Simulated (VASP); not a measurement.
Here is a VASP 6.6.1 calculation.

File INCAR:

```
PREC = Accurate
ENCUT = 520
EDIFF = 1E-6
ISMEAR = 0
SIGMA = 0.1
LREAL = F
LASPH = T
NELM = 120
ALGO = Normal
ISIF = 2
LWAVE = F
LCHARG = F
GGA = PE
NBANDS = 34
GGA_COMPAT = F
```

File KPOINTS:

```
regular mesh
0
Gamma
  4 4 4
```

POSCAR

```
Mg
1.0
    4.5221932693      2.2610966347      6.7832899040
    4.5221932693     -2.2610966347     -6.7832899040
   -4.5221932693      6.7832899040     -2.2610966347
Mg
19
Direct
    0.6339699413      0.9487393532      0.1014138789
    0.2456080461      0.7520926992      0.4873547919
    0.1651871469      0.4402422164      0.0998922139
    0.5940285300      0.7993891625      0.4008504703
    0.5160300587      0.5012606468     -0.0014138789
    0.9380173641      0.8596218276      0.3136061105
    0.2119826359      0.5903781724      0.7863938895
    0.1011773280      0.3013368672      0.3975310350
    0.5559714700      0.6506108375      0.6991495297
   -0.0151871469      0.0097577836      0.0001077861
    0.4536557534      0.3390406989      0.2986488750
    0.9043919539      0.6979073008      0.6126452081
    0.8069204192      0.4056197786      0.1982363221
    0.0488226720      0.1486631328      0.7024689650
    0.3969366022      0.1971878376      0.5944883073
    1.0750000000      0.7250000000      1.0500000000
    0.7530633978      0.2528121624      0.5055116927
    0.3430795808      0.0443802214      0.9017636779
    0.6963442466      0.1109593011      0.8013511250
```

Potentials or basis: VASP PAW PBE potentials, release 64 (Mg).

Command:

```sh
$ cat potpaw_PBE.64/Mg/POTCAR > POTCAR
$ mpirun -np 1 vasp_std > vasp.out
```

Question: Predict the pressure.

Answer: -0.4 GPa.

Question: What does it give for the band gap on the k mesh?

Answer: Zero (bands 19 and 20 overlap by 1.23 eV).

Stress tensor (GPa, compression positive):
```
-1.00 -0.03 -0.04
-0.03 -0.50  0.00
-0.04  0.00  0.41
```

Caveat: the cell differs from its parent crystal (atoms taken out, then relaxed in part).

Timing: the PBE single point behind this (19 atoms in its input) needed 13 min of wall time on one MPI rank of virtual AMD Turin. The host was shared with other jobs, which can slow a run.
